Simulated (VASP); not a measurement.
# ZrH (P4_2/mmc) in VASP: notebook

Runs on ZrH. Level: r2SCAN. Tasks: single point.

Everything below comes from runs of VASP 6.6.1. Logs are shortened: lines on timing, memory, paths and dates and some standing lists are left out, and cuts for length are marked.

### Step 1. The cell of the first run

Symmetry: P4_2/mmc, No. 131, tetragonal system. The conventional cell has a = 3.243 Å, b = 3.243 Å, c = 4.948 Å, α = 90.00°, β = 90.00°, γ = 90.00°. Zr (site symmetry mmm) has 4 H at 2.04 Å within 2.7 Å. H (site symmetry -4m2) has 4 Zr at 2.04 Å and 2 H at 2.47 Å within 2.7 Å.

### Step 2. Single point, r2SCAN

File POSCAR:

```
ZrH
1.0
    3.2427916985      0.0000000000      0.0000000000
    0.0000000000      3.2427916985      0.0000000000
    0.0000000000      0.0000000000      4.9480000000
Zr H
2 2
Direct
    0.0000000000      0.5000000000      0.0000000000
    0.5000000000      0.0000000000      0.5000000000
    0.0000000000      0.0000000000      0.7500000000
    0.0000000000      0.0000000000      0.2500000000
```

File INCAR.step1:

```
  PREC = Accurate
  ENCUT = 520
  ISMEAR = 0
  SIGMA = 0.15
  LREAL = F
  LASPH = T
  NELM = 100
  NBANDS = 21
  GGA = PE
  ALGO = Normal
  EDIFF = 1E-4
  LWAVE = T
  LCHARG = F
```

File INCAR.step2:

```
  PREC = Accurate
  ENCUT = 520
  EDIFF = 1E-7
  ISMEAR = 0
  SIGMA = 0.15
  LREAL = F
  LASPH = T
  NELM = 100
  ALGO = Normal
  ISIF = 2
  LWAVE = F
  LCHARG = F
  METAGGA = R2SCAN
  LMIXTAU = T
  NBANDS = 21
  ISTART = 1
```

File KPOINTS:

```
Automatic mesh
0
Gamma
  14 14 10
```

Potentials or basis: VASP PAW PBE potentials, release 64 (Zr_sv, H).

Command:

```sh
> cat potpaw_PBE.64/Zr_sv/POTCAR potpaw_PBE.64/H/POTCAR > POTCAR
> cp INCAR.step1 INCAR
> mpirun -np 1 vasp_std > vasp.out
> cp INCAR.step2 INCAR
> mpirun -np 1 vasp_std > vasp.out
```

OUTCAR:

```text
PREC = Accurate
   ENCUT = 520
   EDIFF = 1E-7
   ISMEAR = 0
   LREAL = F
   LASPH = T
   NELM = 100
   ISIF = 2
   METAGGA = R2SCAN
   ISTART = 1

 ion  position               nearest neighbor table
   1  0.000  0.500  0.000-   3 2.04   4 2.04   3 2.04   4 2.04   2 3.37   2 3.37   2 3.37   2 3.37
                             2 3.37   2 3.37   2 3.37   2 3.37
   2  0.500  0.000  0.500-   3 2.04   4 2.04   3 2.04   4 2.04   1 3.37   1 3.37   1 3.37   1 3.37
                             1 3.37   1 3.37   1 3.37   1 3.37
   3  0.000  0.000  0.750-   1 2.04   2 2.04   1 2.04   2 2.04
   4  0.000  0.000  0.250-   1 2.04   2 2.04   1 2.04   2 2.04

  LATTYP: Found a simple tetragonal cell.
 ALAT       =     3.2427916985
 C/A-ratio  =     1.5258457712

  Lattice vectors:

 A1 = (   3.2427916985,   0.0000000000,   0.0000000000)
 A2 = (   0.0000000000,   3.2427916985,   0.0000000000)
 A3 = (   0.0000000000,   0.0000000000,   4.9480000000)

Analysis of symmetry for initial positions (statically):
=====================================================================
 Subroutine PRICEL returns:
 Original cell was already a primitive cell.

 Routine SETGRP: Setting up the symmetry group for a
 simple tetragonal supercell.

 Subroutine GETGRP returns: Found 16 space group operations
 (whereof  8 operations were pure point group operations)
 out of a pool of 16 trial point group operations.

The static configuration has the point symmetry D_2h.
 The point group associated with its full space group is D_4h.

Analysis of symmetry for dynamics (positions and initial velocities):
=====================================================================
 Subroutine PRICEL returns:
 Original cell was already a primitive cell.

 Routine SETGRP: Setting up the symmetry group for a
 simple tetragonal supercell.

 Subroutine GETGRP returns: Found 16 space group operations
 (whereof  8 operations were pure point group operations)
 out of a pool of 16 trial point group operations.

The dynamic configuration has the point symmetry D_2h.
 The point group associated with its full space group is D_4h.

 Subroutine INISYM returns: Found 16 space group operations
 (whereof  8 operations are pure point group operations),
 and found     1 'primitive' translations

----------------------------------------------------------------------------------------

                                     Primitive cell

  volume of cell :      52.0317

  direct lattice vectors                    reciprocal lattice vectors
     3.242791699  0.000000000  0.000000000     0.308376267  0.000000000  0.000000000
     0.000000000  3.242791699  0.000000000     0.000000000  0.308376267  0.000000000
     0.000000000  0.000000000  4.948000000     0.000000000  0.000000000  0.202101859

  length of vectors
     3.242791699  3.242791699  4.948000000     0.308376267  0.308376267  0.202101859

  position of ions in fractional coordinates (direct lattice)
     0.000000000  0.500000000  0.000000000
     0.500000000  0.000000000  0.500000000
     0.000000000  0.000000000  0.750000000
     0.000000000  0.000000000  0.250000000

  ion indices of the primitive-cell ions
   primitive index   ion index
                 1           1
                 2           2
                 3           3
                 4           4

----------------------------------------------------------------------------------------

 KPOINTS: Automatic mesh

Automatic generation of k-mesh.
 Grid dimensions read from file:
 generate k-points for:   14   14   10

 Generating k-lattice:

  Cartesian coordinates                     Fractional coordinates (reciprocal lattice)
     0.022026876  0.000000000  0.000000000     0.071428571  0.000000000  0.000000000
     0.000000000  0.022026876  0.000000000     0.000000000  0.071428571  0.000000000
     0.000000000  0.000000000  0.020210186     0.000000000  0.000000000  0.100000000

  Length of vectors
     0.022026876  0.022026876  0.020210186

  Shift w.r.t. Gamma in fractional coordinates (k-lattice)
     0.000000000  0.000000000  0.000000000

 Subroutine IBZKPT returns following result:
 ===========================================

 Found    216 irreducible k-points:

 Following reciprocal coordinates:
            Coordinates               Weight
  0.000000  0.000000  0.000000      1.000000
  0.071429  0.000000  0.000000      4.000000
  0.142857  0.000000  0.000000      4.000000
  0.214286  0.000000  0.000000      4.000000
  0.285714  0.000000  0.000000      4.000000
  0.357143  0.000000  0.000000      4.000000
[... 16 lines left out ...]
  0.285714  0.214286  0.000000      8.000000
  0.357143  0.214286  0.000000      8.000000
 [... further k-points ...]
   k-points           NKPTS =    216   k-points in BZ     NKDIM =    216   number of bands    NBANDS=     21
   number of dos      NEDOS =    301   number of ions     NIONS =      4
   total plane-waves  NPLWV =  23040
   dimension x,y,z NGX =    24 NGY =   24 NGZ =   40
   dimension x,y,z NGXF=    48 NGYF=   48 NGZF=   80
   ions per type =               2   2
   NGX,Y,Z   is equivalent  to a cutoff of  12.30, 12.30, 13.44 a.u.
   NGXF,Y,Z  is equivalent  to a cutoff of  24.61, 24.61, 26.88 a.u.
 SYSTEM =  unknown system
   PREC   = accura    normal or accurate (medium, high low for compatibility)
   ISTART =      1    job   : 0-new  1-cont  2-samecut
   ICHARG =      0    charge: 1-file 2-atom 10-const
   ISPIN  =      1    spin polarized calculation?
   LNONCOLLINEAR =      F non collinear calculations
   LSORBIT =      F    spin-orbit coupling
   LASPH  =      T    aspherical Exc in radial PAW
   ENCUT  =  520.0 eV  38.22 Ry    6.18 a.u.   6.03  6.03  9.20*2*pi/ulx,y,z
   NELM   =    100;   NELMIN=  2; NELMDL=  0     # of ELM steps
   EDIFF  = 0.1E-06   stopping-criterion for ELM
   LREAL  =      F    real-space projection
   EDIFFG = 0.1E-05   stopping-criterion for IOM
   NSW    =      0    number of steps for IOM
   IBRION =     -1    ionic relax: 0-MD 1-quasi-New 2-CG
   NFREE  =      0    steps in history (QN), initial steepest desc. (CG)
   ISIF   =      2    stress and relaxation
   ISYM   =      2    0-nonsym 1-usesym 2-fastsym
   POTIM  = 0.5000    time-step for ionic-motion
   TEBEG  =    0.0;   TEEND  =   0.0 temperature during run
   PSTRESS=    0.0 pullay stress
   NELECT =      26.0000    total number of electrons
   NUPDOWN=      -1.0000    fix difference up-down
   EMIN   =  10.00;   EMAX   =-10.00  energy-range for DOS
   EFERMI =   0.00;   METHOD = LEGACY
   ISMEAR =     0;   SIGMA  =   0.15  broadening in eV -4-tet -1-fermi 0-gaus
   EFERMI_NEDOS =   21; number of points for ismear=-14 and -15
   IALGO  =     38    algorithm
   IMIX   =      4    mixing-type and parameters
     AMIX     =   0.40;   BMIX     =  1.00
     AMIX_MAG =   1.60;   BMIX_MAG =  1.00
  volume/ion in A,a.u.               =      13.01        87.78
  Fermi-wavevector in a.u.,A,eV,Ry     =   1.299102  2.454947 22.962100  1.687667
  Thomas-Fermi vector in A             =   2.430388
   LORBIT       =      0    0 simple, 1 ext, 2 COOP (PROOUT), +10 PAW based schemes
   METAGGA = R2SCAN    functional components
   LHFCALC =     F    Hartree Fock is set to
   AEXX    =    0.0000 exact exchange contribution
   IVDW    =     0    specifies the selected vdW correction
   LEPSILON=     F    determine dielectric tensor
   LRPA    =     F    only Hartree local field effects (RPA)
 non-spin polarized calculation
 Gauss-broadening in eV      SIGMA  =   0.15
  energy-cutoff  :      520.00
  volume of cell :       52.03
 maximum number of plane-waves:      1426
   NGX = 13   NGY = 13   NGZ = 19

 number of electron      25.9999998 magnetization

 Free energy of the ion-electron system (eV)
  ---------------------------------------------------
  ext. energy  EPLUGINS =         0.00000000
  ---------------------------------------------------
  free energy    TOTEN  =       -54.39664953 eV

  energy without entropy =      -54.37616848  energy(sigma->0) =      -54.38640901

 E-fermi :   8.3164     XC(G=0): -11.8510

 val. band max:        8.3119937667   @ k =   0.2143   0.0714   0.1000
 cond. band min:       8.3175083399   @ k =   0.1429   0.0000   0.2000
 fundamental gap:      0.0055145732
 Fermi energy:         8.3163711127

 k-point     1 :       0.0000    0.0000    0.0000
  band No.  band energies     occupation
      1     -42.3910      2.00000
      2     -42.2761      2.00000
      3     -20.0710      2.00000
      4     -19.5602      2.00000
      5     -19.5602      2.00000
      6     -19.3412      2.00000
[... 13 lines left out ...]
     20      13.2718      0.00000
     21      14.5725      0.00000

 k-point     2 :       0.0714    0.0000    0.0000
  band No.  band energies     occupation
      1     -42.3874      2.00000
      2     -42.2753      2.00000
      3     -20.0589      2.00000
      4     -19.5861      2.00000
      5     -19.5560      2.00000
      6     -19.3477      2.00000
[... 13 lines left out ...]
     20      13.2199      0.00000
     21      14.9915      0.00000

 k-point     3 :       0.1429    0.0000    0.0000
  band No.  band energies     occupation
      1     -42.3769      2.00000
      2     -42.2732      2.00000
      3     -20.0234      2.00000
      4     -19.6586      2.00000
      5     -19.5441      2.00000
      6     -19.4255      2.00000
[... 13 lines left out ...]
     20      13.3544      0.00000
     21      15.8208      0.00000

 k-point     4 :       0.2143    0.0000    0.0000
  band No.  band energies     occupation
      1     -42.3610      2.00000
      2     -42.2708      2.00000
      3     -19.9675      2.00000
      4     -19.7623      2.00000
      5     -19.5353      2.00000
      6     -19.5261      2.00000
[... 13 lines left out ...]
     20      13.8233      0.00000
     21      15.0043      0.00000

 k-point     5 :       0.2857    0.0000    0.0000
  band No.  band energies     occupation
      1     -42.3419      2.00000
      2     -42.2697      2.00000
      3     -19.8957      2.00000
      4     -19.8764      2.00000
      5     -19.6538      2.00000
      6     -19.5049      2.00000
[... 13 lines left out ...]
     20      14.5016      0.00000
     21      14.5491      0.00000

 k-point     6 :       0.3571    0.0000    0.0000
  band No.  band energies     occupation
      1     -42.3219      2.00000
      2     -42.2715      2.00000
      3     -19.9782      2.00000
      4     -19.8137      2.00000
      5     -19.7578      2.00000
      6     -19.4921      2.00000
[... 13 lines left out ...]
     20      14.5137      0.00000
     21      15.2327      0.00000

 k-point     7 :       0.4286    0.0000    0.0000
  band No.  band energies     occupation
      1     -42.3035      2.00000
      2     -42.2772      2.00000
      3     -20.0480      2.00000
      4     -19.8283      2.00000
      5     -19.7280      2.00000
      6     -19.5594      2.00000
[... 13 lines left out ...]
     20      14.5632      0.00000
     21      15.8382      0.00000
[... 291 lines left out ...]
      1     -42.2938      2.00000
      2     -42.2702      2.00000
      3     -20.0559      2.00000
      4     -19.8293      2.00000
      5     -19.7054      2.00000
      6     -19.5539      2.00000
[... 13 lines left out ...]
     20      14.5788      0.00000
     21      16.1856      0.00000

 k-point    21 :       0.5000    0.1429    0.0000
  band No.  band energies     occupation
      1     -42.2818      2.00000
      2     -42.2776      2.00000
      3     -20.0808      2.00000
      4     -19.8532      2.00000
      5     -19.6424      2.00000
      6     -19.6102      2.00000
[... 13 lines left out ...]
     20      14.0837      0.00000
     21      16.4948      0.00000

 k-point    22 :       0.2143    0.2143    0.0000
  band No.  band energies     occupation
      1     -42.3338      2.00000
      2     -42.2631      2.00000
      3     -19.8792      2.00000
      4     -19.8198      2.00000
      5     -19.6443      2.00000
      6     -19.5986      2.00000
[... 13 lines left out ...]
     20      14.3628      0.00000
     21      15.8202      0.00000

 k-point    23 :       0.2857    0.2143    0.0000
  band No.  band energies     occupation
      1     -42.3167      2.00000
      2     -42.2601      2.00000
      3     -19.9112      2.00000
      4     -19.8186      2.00000
      5     -19.6857      2.00000
      6     -19.6493      2.00000
[... 13 lines left out ...]
     20      14.9481      0.00000
     21      15.3125      0.00000

 k-point    24 :       0.3571    0.2143    0.0000
  band No.  band energies     occupation
      1     -42.2991      2.00000
      2     -42.2596      2.00000
      3     -20.0061      2.00000
      4     -19.7741      2.00000
      5     -19.7504      2.00000
      6     -19.6403      2.00000
[... 13 lines left out ...]
     20      14.8872      0.00000
     21      15.6823      0.00000

 [... further k-points ...]
[... 5 lines left out ...]
  --------------------------------------------------------------------------------------
  -------------------------------------------------------------------------------------
  Total        0.2561594      0.2561594      0.4073587      0.0000000      0.0000000      0.0000000
  in kB        7.8877499      7.8877499     12.5435289      0.0000000      0.0000000      0.0000000
  external PRESSURE =       9.4396762 kB  Pullay stress =       0.0000000 kB

 VOLUME and BASIS-vectors are now :
 -----------------------------------------------------------------------------
  energy-cutoff  :      520.00
  volume of cell :       52.03
      direct lattice vectors                 reciprocal lattice vectors
     3.242791699  0.000000000  0.000000000     0.308376267  0.000000000  0.000000000
     0.000000000  3.242791699  0.000000000     0.000000000  0.308376267  0.000000000
     0.000000000  0.000000000  4.948000000     0.000000000  0.000000000  0.202101859

 POSITION                                       TOTAL-FORCE (eV/Angst)
 -----------------------------------------------------------------------------------
      0.00000      1.62140      0.00000         0.000000      0.000000     -0.000000
      1.62140      0.00000      2.47400         0.000000      0.000000     -0.000000
      0.00000      0.00000      3.71100        -0.000000     -0.000000      0.000000
      0.00000      0.00000      1.23700         0.000000      0.000000      0.000000
 -----------------------------------------------------------------------------------
    total drift:                                0.000000      0.000000     -0.000000

  FREE ENERGIE OF THE ION-ELECTRON SYSTEM (eV)
  ---------------------------------------------------
  free  energy   TOTEN  =       -54.3966495322 eV

  energy  without entropy=      -54.3761684799  energy(sigma->0) =      -54.38640901
```

It took 4.2 min on 1 thread of Intel Xeon 6975P-C (Granite Rapids), shared host; peak memory 0.32 GiB.

What came out:

```yaml
Free_energy: -54.3966 eV
Pressure: 0.9 GPa
Band_gap_on_the_k_mesh: zero (bands 13 and 14 overlap by 1.15 eV)
```

Caveat: the PAW data sets were made with another functional, which shifts forces and pressure a little.

[end of part 1 of 2]
